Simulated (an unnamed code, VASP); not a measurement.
## Zn2B in VASP and in the unnamed code

The input INCAR:

```
SYSTEM = Zn2B
PREC = Accurate ; ENCUT = 600
EDIFF = 1E-7 ; ISMEAR = 0
SIGMA = 0.2 ; LREAL = .False.
LASPH = .True. ; NELM = 100
ALGO = Normal ; ISIF = 3
LWAVE = .False. ; LCHARG = .False.
GGA = PE ; IBRION = 2
NSW = 80 ; EDIFFG = -0.025
```

Contents of KPOINTS:

```
regular mesh
0
Gamma
  6 6 6
  0 0 0
```

POSCAR

```
Zn2B
1.0
    0.0347393940      2.5985981262      2.6717341951
    2.7212949421      2.6438434631     -0.0105059430
   -2.6519239186      5.2288218457     -2.7380991824
Zn B
4 2
Direct
    0.4123891109      0.3177619764      0.9029138543
    0.8911617372      0.8699229065      0.3460130573
    0.1935403270      0.1039168753      0.5903186625
    0.6093566169      0.6187733723      0.0948034803
   -0.0322345366      0.0445035154      1.0111978654
    0.4257867446      0.5451213541      0.5547530801
```

Input for the unnamed code:

```yaml
crystal:
  lattice:
    - [0.034739394, 2.5985981262, 2.6717341951]
    - [2.7212949421, 2.6438434631, -0.010505943]
    - [-2.6519239186, 5.2288218457, -2.7380991824]
  atoms:
    - { symbol: Zn, position: [0.4123891109, 0.3177619764, 0.9029138543] }
    - { symbol: Zn, position: [0.8911617372, 0.8699229065, 0.3460130573] }
    - { symbol: Zn, position: [0.193540327, 0.1039168753, 0.5903186625] }
    - { symbol: Zn, position: [0.6093566169, 0.6187733723, 0.0948034803] }
    - { symbol: B, position: [-0.0322345366, 0.0445035154, 1.0111978654] }
    - { symbol: B, position: [0.4257867446, 0.5451213541, 0.5547530801] }
basis:
  ecutwfc: 420
kpoints:
  mp_grid: { grid: [6, 6, 6] }
hamiltonian:
  xc: pbe
scf:
  occupations: { method: gaussian, width: 0.2 }
  lower_state_search: "off"
output:
  forces: true
  stress: true
  eigenvalues: true
relax:
  adjacent_minimum: "off"
  f_tol: 0.025
  max_steps: 60
  cell: { stress_tol: 0.25 }
```

Change from the starting cell: cell x2, atoms moved at random (sigma 0.15 Å) and cell strained at random (1.5 %), then relaxed without symmetry.

Alike in both runs: task relaxation of cell and atoms; functional PBE; k mesh 6 × 6 × 6; occupations gaussian, width 0.2 eV; no spin polarisation.

|  | VASP | unnamed code |
| --- | --- | --- |
| version | VASP 6.6.1 | unnamed code |
| potentials or method | VASP PAW PBE potentials, release 64 (Zn, B), cutoff 600 eV | scalar-relativistic, plane waves, PAW |
| valence electrons in the cell | 54 | 54 |

```csv
,VASP,unnamed code,unnamed code less VASP
"gap on the k mesh at the Fermi level, each at its own relaxed structure (eV)",none,none,-
relaxed volume (Å³/atom),12.38,12.36,-0.024
relaxed cell length with the largest relative difference (Å),3.748,3.744,-0.0036
```

A gap of «none» marks a metal or a gap that the smearing closes.

Time and hardware:

- unnamed code: 216 s of wall time on 1 thread of an Arm Neoverse V1, started by `dft run input.yaml --threads 1 --pin off --max-ram 2048MiB --backend cpu --events-out ev --progress --plain --runs-dir out`.

Each run was timed once on a shared host, so it is rough. The unnamed code's time covers its whole relaxation, of 6 steps. The unnamed code was a development build.
